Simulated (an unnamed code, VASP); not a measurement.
# Two plane-wave programs on Si3O2

```xyz
5
Lattice="2.7080 0.0000 0.0000 -1.3540 2.3452 0.0000 0.0000 0.0000 11.9217" Properties=species:S:1:pos:R:3 pbc="T T T"
Si    0.0000    0.0000    0.0000
Si    0.0000    1.5635    7.0500
Si    1.3540    0.7817    4.8716
O     0.0000    1.5635    0.9118
O     1.3540    0.7817   11.0099
```

Alike in both runs: functional PBE; k mesh 6 × 6 × 4; occupations gaussian, width 0.1 eV; no spin polarisation.

The unnamed code relaxed the structure, and its values are those at the end. VASP's run is a single point on that final structure, the one shown.

```csv
,VASP,unnamed code
version,VASP 6.6.1,unnamed code
potentials or method,"VASP PAW PBE potentials, release 64 (Si, O)","scalar-relativistic, plane waves, PAW"
plane-wave cutoff (eV),600,420
valence electrons in the cell,24,24
```

```csv
,VASP,unnamed code,unnamed code less VASP
gap on the k mesh at the Fermi level (eV),none,none,-
pressure (GPa),0.2,0.2,-0.06
rms of the force components (eV/Å),0.012,0.009,-0.0031
```

A gap of «none» marks a metal or a gap that the smearing closes. With one functional, cell and mesh, what is left measures potentials, basis and numerics.

The k mesh is coarse, so the values compare programs but aren't converged.

Time and hardware:

- unnamed code: 122 s of wall time on 1 thread of an Intel Xeon Platinum 8259CL (Skylake/Cascade Lake), started by `dft run input.yaml --threads 1 --pin off --max-ram 2560MiB --backend cpu --events-out ev --progress --plain --runs-dir out`.

Each run was timed once on a host shared with other jobs, which can slow it. The unnamed code's time covers its whole relaxation, of 38 steps. The unnamed code was a development build.
